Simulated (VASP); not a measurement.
# Zr3TiB4 (P6/mmm) in VASP: single point with PBE

Aim: the single point of Zr3TiB4 with PBE.

Program: VASP 6.6.1. These are calculated values, not measurements. Logs are shortened: lines on timing, memory, paths and dates and some standing lists are left out, and cuts for length are marked.

## 1. The cell of the first run

It takes space group P6/mmm (No. 191, hexagonal). Conventional cell: a = 5.269 Å, b = 5.269 Å, c = 4.747 Å, α = 90.00°, β = 90.00°, γ = 120.00°. Zr (site symmetry mmm) has 4 B at 2.37 to 2.63 Å and 4 Zr at 2.63 Å within 3.1 Å. Ti (site symmetry 6/mmm) has 8 B at 2.37 to 2.63 Å within 3.1 Å. Within 3.1 Å of B (site symmetry mmm) lie 2 Zr at 2.37 Å and 4 B at 2.63 Å and 2 Ti at 2.63 Å. Within 3.1 Å of B (site symmetry 6/mmm) lie 2 Ti at 2.37 Å and 6 Zr at 2.63 Å.

The cell was generated, and may not be a known phase.

## 2. Single point, PBE

File INCAR:

```
PREC     = Accurate       # precision mode
ENCUT    = 500            # plane-wave cutoff, eV
EDIFF    = 1E-6           # SCF threshold, eV
ISMEAR   = 0              # smearing method
SIGMA    = 0.2            # smearing width, eV
LREAL    = False          # projectors in reciprocal space
LASPH    = True           # aspherical terms in the spheres
NELM     = 120            # most SCF steps
ALGO     = Normal         # electronic algorithm
ISIF     = 2              # what is computed and relaxed
LWAVE    = False          # write WAVECAR
LCHARG   = True           # write CHGCAR
GGA      = PE             # functional
LELF     = True           # ELF
LVHAR    = True         
NBANDS   = 40             # bands
GGA_COMPAT= False
```

File KPOINTS:

```
Automatic mesh
0
Gamma
  4 4 3
```

File POSCAR:

```
Zr3TiB4
1.0
    5.2685338145      0.0000000000      0.0000000000
   -2.6342669072      4.5626841240      0.0000000000
    0.0000000000      0.0000000000      4.7471778947
Zr Ti B
3 1 4
Direct
    0.5000000000      0.0000000000      0.0000000000
    0.0000000000      0.5000000000      0.0000000000
    0.5000000000      0.5000000000      0.0000000000
    0.0000000000      0.0000000000      0.5000000000
    0.5000000000      0.0000000000      0.5000000000
    0.0000000000      0.5000000000      0.5000000000
    0.5000000000      0.5000000000      0.5000000000
    0.0000000000      0.0000000000      0.0000000000
```

Potentials or basis: VASP PAW PBE potentials, release 64 (Zr_sv, Ti_sv, B).

Started as:

```console
$ cat potpaw_PBE.64/Zr_sv/POTCAR potpaw_PBE.64/Ti_sv/POTCAR potpaw_PBE.64/B/POTCAR > POTCAR
$ mpirun -np 1 vasp_std > vasp.out
```

OUTCAR:

```text
PREC = Accurate
   ENCUT = 500
   EDIFF = 1E-6
   ISMEAR = 0
   LREAL = False
   LASPH = True
   NELM = 120
   ISIF = 2
   GGA = PE

 ion  position               nearest neighbor table
   1  0.500  0.000  0.000-   5 2.37   5 2.37   3 2.63   3 2.63   2 2.63   2 2.63   8 2.63   8 2.63

   2  0.000  0.500  0.000-   6 2.37   6 2.37   8 2.63   8 2.63   1 2.63   1 2.63   3 2.63   3 2.63

   3  0.500  0.500  0.000-   7 2.37   7 2.37   1 2.63   1 2.63   8 2.63   8 2.63   2 2.63   2 2.63

   4  0.000  0.000  0.500-   8 2.37   8 2.37
   5  0.500  0.000  0.500-   1 2.37   1 2.37
   6  0.000  0.500  0.500-   2 2.37   2 2.37
   7  0.500  0.500  0.500-   3 2.37   3 2.37
   8  0.000  0.000  0.000-   4 2.37   4 2.37   2 2.63   2 2.63   3 2.63   3 2.63   1 2.63   1 2.63

  LATTYP: Found a hexagonal cell.
 ALAT       =     5.2685338145
 C/A-ratio  =     0.9010434519

  Lattice vectors:

 A1 = (   5.2685338145,   0.0000000000,   0.0000000000)
 A2 = (  -2.6342669072,   4.5626841240,   0.0000000000)
 A3 = (   0.0000000000,   0.0000000000,   4.7471778947)

Analysis of symmetry for initial positions (statically):
=====================================================================
 Subroutine PRICEL returns:
 Original cell was already a primitive cell.

 Routine SETGRP: Setting up the symmetry group for a
 hexagonal supercell.

 Subroutine GETGRP returns: Found 24 space group operations
 (whereof 24 operations were pure point group operations)
 out of a pool of 24 trial point group operations.

The static configuration has the point symmetry D_6h.

Analysis of symmetry for dynamics (positions and initial velocities):
=====================================================================
 Subroutine PRICEL returns:
 Original cell was already a primitive cell.

 Routine SETGRP: Setting up the symmetry group for a
 hexagonal supercell.

 Subroutine GETGRP returns: Found 24 space group operations
 (whereof 24 operations were pure point group operations)
 out of a pool of 24 trial point group operations.

The dynamic configuration has the point symmetry D_6h.

 Subroutine INISYM returns: Found 24 space group operations
 (whereof 24 operations are pure point group operations),
 and found     1 'primitive' translations

----------------------------------------------------------------------------------------

                                     Primitive cell

  volume of cell :     114.1158

  direct lattice vectors                    reciprocal lattice vectors
     5.268533814  0.000000000  0.000000000     0.189806127  0.109584619  0.000000000
    -2.634266907  4.562684124  0.000000000     0.000000000  0.219169237  0.000000000
     0.000000000  0.000000000  4.747177895     0.000000000  0.000000000  0.210651470

  length of vectors
     5.268533814  5.268533814  4.747177895     0.219169237  0.219169237  0.210651470

  position of ions in fractional coordinates (direct lattice)
     0.500000000  0.000000000  0.000000000
     1.000000000  0.500000000  0.000000000
     0.500000000  0.500000000  0.000000000
     0.000000000  0.000000000  0.500000000
     0.500000000  0.000000000  0.500000000
     1.000000000  0.500000000  0.500000000
     0.500000000  0.500000000  0.500000000
     0.000000000  0.000000000  0.000000000

  ion indices of the primitive-cell ions
   primitive index   ion index
                 1           1
                 2           2
                 3           3
                 4           4
                 5           5
                 6           6
                 7           7
                 8           8

----------------------------------------------------------------------------------------

 KPOINTS: Automatic mesh

Automatic generation of k-mesh.
 Grid dimensions read from file:
 generate k-points for:    4    4    3

 Generating k-lattice:

  Cartesian coordinates                     Fractional coordinates (reciprocal lattice)
     0.047451532  0.027396155  0.000000000     0.250000000 -0.000000000  0.000000000
     0.000000000  0.054792309  0.000000000     0.000000000  0.250000000  0.000000000
     0.000000000  0.000000000  0.070217157     0.000000000  0.000000000  0.333333333

  Length of vectors
     0.054792309  0.054792309  0.070217157

  Shift w.r.t. Gamma in fractional coordinates (k-lattice)
     0.000000000  0.000000000  0.000000000

 Subroutine IBZKPT returns following result:
 ===========================================

 Found      8 irreducible k-points:

 Following reciprocal coordinates:
            Coordinates               Weight
  0.000000  0.000000  0.000000      1.000000
  0.250000  0.000000  0.000000      6.000000
  0.500000  0.000000  0.000000      3.000000
  0.250000  0.250000  0.000000      6.000000
  0.000000  0.000000  0.333333      2.000000
  0.250000  0.000000  0.333333     12.000000
  0.500000  0.000000  0.333333      6.000000
  0.250000  0.250000  0.333333     12.000000
   k-points           NKPTS =      8   k-points in BZ     NKDIM =      8   number of bands    NBANDS=     40
   number of dos      NEDOS =    301   number of ions     NIONS =      8
   total plane-waves  NPLWV =  57600
   dimension x,y,z NGX =    40 NGY =   40 NGZ =   36
   dimension x,y,z NGXF=    80 NGYF=   80 NGZF=   72
   ions per type =               3   1   4
   NGX,Y,Z   is equivalent  to a cutoff of  12.62, 12.62, 12.61 a.u.
   NGXF,Y,Z  is equivalent  to a cutoff of  25.24, 25.24, 25.21 a.u.
 SYSTEM =  unknown system
   PREC   = accura    normal or accurate (medium, high low for compatibility)
   ISTART =      0    job   : 0-new  1-cont  2-samecut
   ICHARG =      2    charge: 1-file 2-atom 10-const
   ISPIN  =      1    spin polarized calculation?
   LNONCOLLINEAR =      F non collinear calculations
   LSORBIT =      F    spin-orbit coupling
   LASPH  =      T    aspherical Exc in radial PAW
   ENCUT  =  500.0 eV  36.75 Ry    6.06 a.u.   9.61  9.61  8.66*2*pi/ulx,y,z
   NELM   =    120;   NELMIN=  2; NELMDL= -5     # of ELM steps
   EDIFF  = 0.1E-05   stopping-criterion for ELM
   LREAL  =      F    real-space projection
   EDIFFG = 0.1E-04   stopping-criterion for IOM
   NSW    =      0    number of steps for IOM
   IBRION =     -1    ionic relax: 0-MD 1-quasi-New 2-CG
   NFREE  =      0    steps in history (QN), initial steepest desc. (CG)
   ISIF   =      2    stress and relaxation
   ISYM   =      2    0-nonsym 1-usesym 2-fastsym
   POTIM  = 0.5000    time-step for ionic-motion
   TEBEG  =    0.0;   TEEND  =   0.0 temperature during run
   PSTRESS=    0.0 pullay stress
   NELECT =      60.0000    total number of electrons
   NUPDOWN=      -1.0000    fix difference up-down
   EMIN   =  10.00;   EMAX   =-10.00  energy-range for DOS
   EFERMI =   0.00;   METHOD = LEGACY
   ISMEAR =     0;   SIGMA  =   0.20  broadening in eV -4-tet -1-fermi 0-gaus
   EFERMI_NEDOS =   21; number of points for ismear=-14 and -15
   IALGO  =     38    algorithm
   IMIX   =      4    mixing-type and parameters
     AMIX     =   0.40;   BMIX     =  1.00
     AMIX_MAG =   1.60;   BMIX_MAG =  1.00
  volume/ion in A,a.u.               =      14.26        96.26
  Fermi-wavevector in a.u.,A,eV,Ry     =   1.321326  2.496944 23.754449  1.745903
  Thomas-Fermi vector in A             =   2.451088
   LORBIT       =      0    0 simple, 1 ext, 2 COOP (PROOUT), +10 PAW based schemes
   GGA     = PE    functional components
   LHFCALC =     F    Hartree Fock is set to
   AEXX    =    0.0000 exact exchange contribution
   IVDW    =     0    specifies the selected vdW correction
   LEPSILON=     F    determine dielectric tensor
   LRPA    =     F    only Hartree local field effects (RPA)
 non-spin polarized calculation
 Gauss-broadening in eV      SIGMA  =   0.20
  energy-cutoff  :      500.00
  volume of cell :      114.12
 maximum number of plane-waves:      2927
 NGX is ok and might be reduce to    40

 number of electron      60.0000002 magnetization

 Free energy of the ion-electron system (eV)
  ---------------------------------------------------
  ext. energy  EPLUGINS =         0.00000000
  ---------------------------------------------------
  free energy    TOTEN  =       -54.80034367 eV

  energy without entropy =      -54.71522852  energy(sigma->0) =      -54.75778610

 E-fermi :   7.8028     XC(G=0): -11.4713

 val. band max:        7.7050698070   @ k =   0.2500   0.0000   0.3333
 cond. band min:       7.8777167382   @ k =   0.2500   0.2500   0.0000
 fundamental gap:      0.1726469312
 Fermi energy:         7.8028452174

 k-point     1 :       0.0000    0.0000    0.0000
  band No.  band energies     occupation
      1     -48.9568      2.00000
      2     -40.3627      2.00000
      3     -39.7616      2.00000
      4     -39.7616      2.00000
      5     -25.2539      2.00000
      6     -25.2539      2.00000
[... 32 lines left out ...]
     39      10.5897      0.00000
     40      10.5897      0.00000

 k-point     2 :       0.2500    0.0000    0.0000
  band No.  band energies     occupation
      1     -48.9568      2.00000
      2     -40.2905      2.00000
      3     -39.8431      2.00000
      4     -39.7623      2.00000
      5     -25.2539      2.00000
      6     -25.2538      2.00000
[... 32 lines left out ...]
     39      10.7798      0.00000
     40      10.8264      0.00000

 k-point     3 :       0.5000    0.0000    0.0000
  band No.  band energies     occupation
      1     -48.9568      2.00000
      2     -40.1708      2.00000
      3     -39.9721      2.00000
      4     -39.7631      2.00000
      5     -25.2538      2.00000
      6     -25.2538      2.00000
[... 165 lines left out ...]
  band No.  band energies     occupation
      1     -48.9568      2.00000
      2     -40.1707      2.00000
      3     -39.9721      2.00000
      4     -39.7631      2.00000
      5     -25.2540      2.00000
      6     -25.2536      2.00000
[... 32 lines left out ...]
     39      10.5053      0.00000
     40      10.7200      0.00000

 k-point     8 :       0.2500    0.2500    0.3333
  band No.  band energies     occupation
      1     -48.9568      2.00000
      2     -40.1711      2.00000
      3     -39.9714      2.00000
      4     -39.7635      2.00000
      5     -25.2539      2.00000
      6     -25.2537      2.00000
[... 32 lines left out ...]
     39      10.6771      0.00000
     40      11.3942      0.00000

------------------------ aborting loop because EDIFF is reached ----------------------------------------

  FORCE on cell =-STRESS in cart. coord.  units (eV):
  Direction    XX          YY          ZZ          XY          YZ          ZX
  --------------------------------------------------------------------------------------
  -------------------------------------------------------------------------------------
  Total        0.1612678      0.1612678      0.1016339      0.0000000      0.0000000      0.0000000
  in kB        2.2641882      2.2641882      1.4269331      0.0000000      0.0000000      0.0000000
  external PRESSURE =       1.9851031 kB  Pullay stress =       0.0000000 kB

 VOLUME and BASIS-vectors are now :
 -----------------------------------------------------------------------------
  energy-cutoff  :      500.00
  volume of cell :      114.12
      direct lattice vectors                 reciprocal lattice vectors
     5.268533814  0.000000000  0.000000000     0.189806127  0.109584619  0.000000000
    -2.634266907  4.562684124  0.000000000     0.000000000  0.219169237  0.000000000
     0.000000000  0.000000000  4.747177895     0.000000000  0.000000000  0.210651470

 POSITION                                       TOTAL-FORCE (eV/Angst)
 -----------------------------------------------------------------------------------
      2.63427      0.00000      0.00000         0.000000      0.000000      0.000000
     -1.31713      2.28134      0.00000        -0.000000      0.000000      0.000000
      1.31713      2.28134      0.00000        -0.000000      0.000000      0.000000
      0.00000      0.00000      2.37359         0.000000      0.000000      0.000000
      2.63427      0.00000      2.37359         0.000000      0.000000      0.000000
     -1.31713      2.28134      2.37359        -0.000000      0.000000      0.000000
      1.31713      2.28134      2.37359         0.000000      0.000000      0.000000
      0.00000      0.00000      0.00000        -0.000000      0.000000      0.000000
 -----------------------------------------------------------------------------------
    total drift:                               -0.000000      0.000000     -0.000000

  FREE ENERGIE OF THE ION-ELECTRON SYSTEM (eV)
  ---------------------------------------------------
  free  energy   TOTEN  =       -54.8003436726 eV

  energy  without entropy=      -54.7152285229  energy(sigma->0) =      -54.75778610
```

Run time: 66 s. Hardware: 1 thread of Intel Xeon 8481C, shared host; peak memory 0.24 GiB.

Results:

- Free energy: -54.8003 eV
- Pressure: 0.2 GPa
- Band gap on the k mesh: zero (bands 30 and 31 overlap by 0.95 eV)

Caveat: the k points lie up to 0.44 Å⁻¹ apart, too coarse for converged energies and pressures of a metal.

The gap in the log of VASP goes by the Fermi energy; the results here count the filled bands.